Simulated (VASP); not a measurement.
# Cr (Im-3m) in VASP: single point with PBE0

Aim: the single point of Cr with PBE0.

Program: VASP 6.6.1. These are calculated values, not measurements. Logs are shortened: lines on timing, memory, paths and dates and some standing lists are left out, and cuts for length are marked.

**1. The cell of the first run**

The structure is cubic, space group Im-3m (No. 229). Conventional cell: a = 2.922 Å, b = 2.922 Å, c = 2.922 Å, α = 90.00°, β = 90.00°, γ = 90.00°. Within 3.3 Å of Cr (site symmetry m-3m) lie 14 Cr at 2.53 to 2.92 Å.

**2. Single point, PBE0, collinear spin, ferromagnetic start**

POSCAR

```
Cr
1.0
   -1.4609470000      1.4609470000      1.4609470000
    1.4609470000     -1.4609470000      1.4609470000
    1.4609470000      1.4609470000     -1.4609470000
Cr
1
Direct
    0.0000000000      0.0000000000      0.0000000000
```

INCAR.step1

```
ALGO = Normal ; EDIFF = 1E-5
ENCUT = 400 ; GGA = PE
GGA_COMPAT = F ; ISIF = 2
ISMEAR = -1 ; ISPIN = 2
LASPH = T ; LMAXMIX = 4
LORBIT = 11 ; LREAL = F
LWAVE = T ; MAGMOM = 3
NBANDS = 16 ; NELM = 200
PREC = Accurate ; SIGMA = 0.0405
```

INCAR.step2

```
AEXX = 0.25 ; ALGO = Normal
EDIFF = 1E-6 ; ENCUT = 400
GGA = PE ; GGA_COMPAT = F
ISIF = 2 ; ISMEAR = -1
ISPIN = 2 ; ISTART = 1
LASPH = T ; LCHARG = T
LELF = T ; LHFCALC = T
LMAXMIX = 4 ; LORBIT = 11
LREAL = F ; LVHAR = T
LWAVE = F ; MAGMOM = 3
NBANDS = 16 ; NELM = 200
PREC = Accurate ; PRECFOCK = Normal
SIGMA = 0.0405
```

KPOINTS

```
k-points
0
Gamma
  8 8 8
```

Potentials or basis: VASP PAW PBE potentials, release 64 (Cr_pv).

Started as:

```
cat potpaw_PBE.64/Cr_pv/POTCAR > POTCAR
cp INCAR.step1 INCAR
mpirun -np 1 vasp_std > vasp.out
cp INCAR.step2 INCAR
mpirun -np 1 vasp_std > vasp.out
```

OUTCAR:

```text
AEXX = 0.25
   EDIFF = 1E-6
   ENCUT = 400
   GGA = PE
   ISIF = 2
   ISMEAR = -1
   ISPIN = 2
   ISTART = 1
   LASPH = T
   LHFCALC = T
   LORBIT = 11
   LREAL = F
   NELM = 200
   PREC = Accurate
   PRECFOCK = Normal

 ion  position               nearest neighbor table
   1  0.000  0.000  0.000-

  LATTYP: Found a body centered cubic cell.
 ALAT       =     2.9218940000

  Lattice vectors:

 A1 = (  -1.4609470000,   1.4609470000,   1.4609470000)
 A2 = (   1.4609470000,  -1.4609470000,   1.4609470000)
 A3 = (   1.4609470000,   1.4609470000,  -1.4609470000)

Analysis of symmetry for initial positions (statically):
=====================================================================
 Subroutine PRICEL returns:
 Original cell was already a primitive cell.

 Routine SETGRP: Setting up the symmetry group for a
 body centered cubic supercell.

 Subroutine GETGRP returns: Found 48 space group operations
 (whereof 48 operations were pure point group operations)
 out of a pool of 48 trial point group operations.

The static configuration has the point symmetry O_h .

Analysis of symmetry for dynamics (positions and initial velocities):
=====================================================================
 Subroutine PRICEL returns:
 Original cell was already a primitive cell.

 Routine SETGRP: Setting up the symmetry group for a
 body centered cubic supercell.

 Subroutine GETGRP returns: Found 48 space group operations
 (whereof 48 operations were pure point group operations)
 out of a pool of 48 trial point group operations.

The dynamic configuration has the point symmetry O_h .

Analysis of structural, dynamic, and magnetic symmetry:
=====================================================================
 Subroutine PRICEL returns:
 Original cell was already a primitive cell.

 Routine SETGRP: Setting up the symmetry group for a
 body centered cubic supercell.

 Subroutine GETGRP returns: Found 48 space group operations
 (whereof 48 operations were pure point group operations)
 out of a pool of 48 trial point group operations.

The overall configuration has the point symmetry O_h .

 Subroutine INISYM returns: Found 48 space group operations
 (whereof 48 operations are pure point group operations),
 and found     1 'primitive' translations

[... 113 lines left out ...]
  volume/ion in A,a.u.               =      12.47        84.17
  Fermi-wavevector in a.u.,A,eV,Ry     =   1.616147  3.054074 35.537469  2.611930
  Thomas-Fermi vector in A             =   2.710780
   LORBIT       =     11    0 simple, 1 ext, 2 COOP (PROOUT), +10 PAW based schemes
   GGA     = PE    functional components
   LHFCALC =     T    Hartree Fock is set to
   PRECFOCK=normal    Normal, Fast or Accurate (Low or Medium for compatibility)
   ENCUT4O =  -1.0   cutoff for four orbital integrals eV
   NKREDX  =     1    reduce k-point grid by
   NKREDY  =     1    reduce k-point grid by
   NKREDZ  =     1    reduce k-point grid by
   AEXX    =    0.2500 exact exchange contribution
   HFSCREEN=    0.0000 screening length (either q_TF or 0.3 A-1)
   HFSCREENC=   0.0000 screening length for correlation (either q_TF or 0.3 A-1)
   ENCUTFOCK=  -1.0 apply spherical cutoff to Coloumb kernel
   IVDW    =     0    specifies the selected vdW correction
   LEPSILON=     F    determine dielectric tensor
   LRPA    =     F    only Hartree local field effects (RPA)
 spin polarized calculation
  energy-cutoff  :      400.00
  volume of cell :       12.47
 maximum number of plane-waves:       236
 NGX is ok and might be reduce to    18

 number of electron      12.0000006 magnetization      -0.0000002

 number of electron      12.0000006 magnetization       0.0000001

 Free energy of the ion-electron system (eV)
  ---------------------------------------------------
  ext. energy  EPLUGINS =         0.00000000
  ---------------------------------------------------
  free energy    TOTEN  =       -12.79278434 eV

  energy without entropy =      -12.79278433  energy(sigma->0) =      -12.79278434

 E-fermi :   9.5179     XC(G=0): -10.3946

 val. band max:        8.7909716556   @ k =  -0.3750   0.5000   0.2500
 cond. band min:      10.2383586661   @ k =  -0.3750   0.3750   0.2500
 fundamental gap:      1.4473870105
 Fermi energy:         9.5179252271

 spin component 1

 k-point     1 :       0.0000    0.0000    0.0000
  band No.  band energies     occupation
      1     -37.2590      1.00000
      2     -37.2590      1.00000
      3     -37.2590      1.00000
      4       0.5259      1.00000
      5       7.9356      1.00000
      6       7.9356      1.00000
[... 435 lines left out ...]
      5       6.8372      1.00000
      6       8.6956      1.00000
[... 8 lines left out ...]
     15      41.9922      0.00000
     16      42.5133      0.00000

 [... further k-points ...]

 spin component 2

 k-point     1 :       0.0000    0.0000    0.0000
  band No.  band energies     occupation
      1     -37.2590      1.00000
      2     -37.2590      1.00000
      3     -37.2590      1.00000
      4       0.5259      1.00000
      5       7.9356      1.00000
      6       7.9356      1.00000
[... 435 lines left out ...]
      5       6.8372      1.00000
      6       8.6956      1.00000
[... 8 lines left out ...]
     15      41.9922      0.00000
     16      42.5133      0.00000

 [... further k-points ...]

------------------------ aborting loop because EDIFF is reached ----------------------------------------

  FORCE on cell =-STRESS in cart. coord.  units (eV):
  Direction    XX          YY          ZZ          XY          YZ          ZX
  --------------------------------------------------------------------------------------
  -------------------------------------------------------------------------------------
  Total       -2.2312971     -2.2312971     -2.2312971     -0.0000000     -0.0000000      0.0000000
  in kB     -286.6187538   -286.6187538   -286.6187538     -0.0000000     -0.0000000      0.0000000
  external PRESSURE =    -286.6187538 kB  Pullay stress =       0.0000000 kB

 VOLUME and BASIS-vectors are now :
 -----------------------------------------------------------------------------
  energy-cutoff  :      400.00
  volume of cell :       12.47
      direct lattice vectors                 reciprocal lattice vectors
    -1.460947000  1.460947000  1.460947000     0.000000000  0.342243764  0.342243764
     1.460947000 -1.460947000  1.460947000     0.342243764  0.000000000  0.342243764
     1.460947000  1.460947000 -1.460947000     0.342243764  0.342243764  0.000000000

 POSITION                                       TOTAL-FORCE (eV/Angst)
 -----------------------------------------------------------------------------------
      0.00000      0.00000      0.00000        -0.000000     -0.000000      0.000000
 -----------------------------------------------------------------------------------
    total drift:                               -0.000000      0.000000      0.000000

  FREE ENERGIE OF THE ION-ELECTRON SYSTEM (eV)
  ---------------------------------------------------
  free  energy   TOTEN  =       -12.7927843370 eV

  energy  without entropy=      -12.7927843339  energy(sigma->0) =      -12.79278434

 total charge

# of ion       s       p       d       tot
------------------------------------------
    1        0.470   6.404   4.050  10.924

 magnetization (x)

# of ion       s       p       d       tot
------------------------------------------
    1        0.000   0.000   0.000   0.000
```

OUTCAR.step1:

```text
EDIFF = 1E-5
   ENCUT = 400
   GGA = PE
   ISIF = 2
   ISMEAR = -1
   ISPIN = 2
   LASPH = T
   LORBIT = 11
   LREAL = F
[... 1153 lines left out ...]
    total drift:                                0.000000      0.000000      0.000000

  FREE ENERGIE OF THE ION-ELECTRON SYSTEM (eV)
  ---------------------------------------------------
  free  energy   TOTEN  =        -9.4611583388 eV

  energy  without entropy=       -9.4602832455  energy(sigma->0) =       -9.46072079

 total charge

# of ion       s       p       d       tot
------------------------------------------
    1        0.414   6.365   4.118  10.897

 magnetization (x)

# of ion       s       p       d       tot
------------------------------------------
    1       -0.000  -0.000   0.000   0.000
```

OSZICAR.step1:

```text
N       E                     dE             d eps       ncg     rms          rms(c)
DAV:   1     0.712107255168E+02    0.71211E+02   -0.53739E+03  1936   0.698E+02
DAV:   2    -0.848831605591E+01   -0.79699E+02   -0.75919E+02  2024   0.220E+02
DAV:   3    -0.978550615997E+01   -0.12972E+01   -0.12945E+01  2176   0.314E+01
DAV:   4    -0.979019057693E+01   -0.46844E-02   -0.46843E-02  2144   0.183E+00
DAV:   5    -0.979022412991E+01   -0.33553E-04   -0.33554E-04  2136   0.139E-01    0.173E+01
DAV:   6    -0.940646233974E+01    0.38376E+00   -0.22814E+00  1928   0.262E+01    0.377E+00
DAV:   7    -0.946085665447E+01   -0.54394E-01   -0.19551E-01  1936   0.300E+00    0.218E+00
DAV:   8    -0.946429413886E+01   -0.34375E-02   -0.61418E-03  1936   0.886E-01    0.101E+00
DAV:   9    -0.946087036987E+01    0.34238E-02   -0.20990E-03  2040   0.449E-01    0.242E-01
DAV:  10    -0.946114868455E+01   -0.27831E-03   -0.41852E-04  1952   0.179E-01    0.508E-02
DAV:  11    -0.946115833880E+01   -0.96543E-05   -0.20231E-05  1936   0.296E-02
   1 F= -.94611583E+01 E0= -.94607208E+01  d E =-.875093E-03  mag=    -0.0006
```

Wall time 1.8 h (1 thread of Intel Xeon 8259CL, shared host); peak memory 0.14 GiB.

Results:

- Free energy: -12.7928 eV
- Pressure: -28.7 GPa
- Band gap on the k mesh: zero (filled and empty bands overlap)
- Net moment: 0.00 μB per cell
- Valence electrons inside the program's atomic spheres: Cr 10.92

Caveat: the k points lie up to 0.38 Å⁻¹ apart, too coarse for converged energies and pressures of a metal; the moments typed at the start vanished in this run; the PAW data sets were made with another functional, which shifts forces and pressure a little.

The gap in the log of VASP goes by the Fermi energy; the results here count the filled bands.